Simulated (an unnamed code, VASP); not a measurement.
**Two plane-wave programs on GaF**

The input POSCAR:

```
GaF
1.0
    0.0000000000      2.8462400000      2.8462400000
    2.8462400000      0.0000000000      2.8462400000
    2.8462400000      2.8462400000      0.0000000000
Ga F
1 1
Direct
    0.2500000000      0.2500000000      0.2500000000
    0.0000000000      0.0000000000      0.0000000000
```

File INCAR.step1:

```
SYSTEM = GaF
PREC     = Accurate       ! precision mode
ENCUT    = 520            ! plane-wave cutoff, eV
EDIFF    = 1E-5           ! SCF threshold, eV
ISMEAR   = -1             ! smearing method
SIGMA    = 0.05           ! smearing width, eV
LREAL    = .FALSE.        ! projectors in reciprocal space
LASPH    = .TRUE.         ! aspherical terms in the spheres
NELM     = 100            ! most SCF steps
ALGO     = Normal         ! electronic algorithm
ISIF     = 2              ! what is computed and relaxed
LWAVE    = .TRUE.         ! write WAVECAR
LCHARG   = .FALSE.        ! write CHGCAR
GGA      = PE             ! functional
NBANDS   = 17             ! bands
```

File INCAR.step2:

```
SYSTEM = GaF
PREC     = Accurate       ! precision mode
ENCUT    = 520            ! plane-wave cutoff, eV
EDIFF    = 1E-6           ! SCF threshold, eV
ISMEAR   = -1             ! smearing method
SIGMA    = 0.05           ! smearing width, eV
LREAL    = .FALSE.        ! projectors in reciprocal space
LASPH    = .TRUE.         ! aspherical terms in the spheres
NELM     = 100            ! most SCF steps
ALGO     = Normal         ! electronic algorithm
ISIF     = 2              ! what is computed and relaxed
LWAVE    = .FALSE.        ! write WAVECAR
LCHARG   = .FALSE.        ! write CHGCAR
METAGGA  = R2SCAN         ! meta-GGA
LHFCALC  = .TRUE.         ! exact exchange
AEXX     = 0.25           ! exact-exchange fraction
LMIXTAU  = .TRUE.       
PRECFOCK = Normal       
ISTART   = 1            
NBANDS   = 17             ! bands
```

Contents of KPOINTS:

```
regular mesh
0
G
  4 4 4
  0 0 0
```

input

```
crystal:
  lattice:
    - [0.0, 2.84624, 2.84624]
    - [2.84624, 0.0, 2.84624]
    - [2.84624, 2.84624, 0.0]
  atoms:
    - { symbol: Ga, position: [0.25, 0.25, 0.25] }
    - { symbol: F, position: [0.0, 0.0, 0.0] }
hamiltonian:
  xc: r2scan0
  pseudopotentials: { kind: paw }
kpoints:
  mp_grid: { grid: [4, 4, 4] }
  band_path:
    path:
      - [[0.0, 0.0, 0.0], [0.5, 0.0, 0.5], [0.5, 0.25, 0.75], [0.375, 0.375, 0.75], [0.0, 0.0, 0.0], [0.5, 0.5, 0.5], [0.625, 0.25, 0.625], [0.5, 0.25, 0.75], [0.5, 0.5, 0.5], [0.375, 0.375, 0.75]]
      - [[0.625, 0.25, 0.625], [0.5, 0.0, 0.5]]
    npoints: 4
scf:
  occupations: { method: fermi_dirac, width: 0.05 }
  n_extra_bands: 6
output:
  forces: true
  stress: true
  eigenvalues: true
  fatbands: false
  write_density: true
  write_potential: true
  elf: true
  volumetric_format: npy
```

Alike in both runs: functional r2SCAN0; k mesh 4 × 4 × 4; occupations fermi-dirac, width 0.05 eV; no spin polarisation.

|  | VASP | unnamed code |
| --- | --- | --- |
| version | VASP 6.6.1 | unnamed code |
| potentials or method | VASP PAW PBE potentials, release 64 (Ga_d, F) | unnamed-code PAW |
| plane-wave cutoff (eV) | 520 | 500 |
| valence electrons in the cell | 20 | 20 |
| task | single point | band structure |

The unnamed code gave:

```
gap on the k mesh at the Fermi level (eV) : 3.93
least direct gap on the mesh (eV)         : 3.94
pressure (GPa)                            : -1.1
```

Question: Which values does VASP return?

Answer: gap on the k mesh at the Fermi level (eV): 3.96; least direct gap on the mesh (eV): 3.97; pressure (GPa): -1.2.

VASP's potentials were made for PBE, not for r2SCAN0. The functional is the same, so the differences come from potentials, cutoffs and numerics.

The k mesh is coarse, so the values compare programs but aren't converged.

Time and hardware:

- unnamed code: 29 s of wall time on 1 NVIDIA H100 GPU, with 2 threads of an AMD EPYC 7R13 (Zen 3).

Each time is that of a single run on a host shared with other jobs, which can slow it. A time includes anything else that the run computed. The unnamed code was a development build.
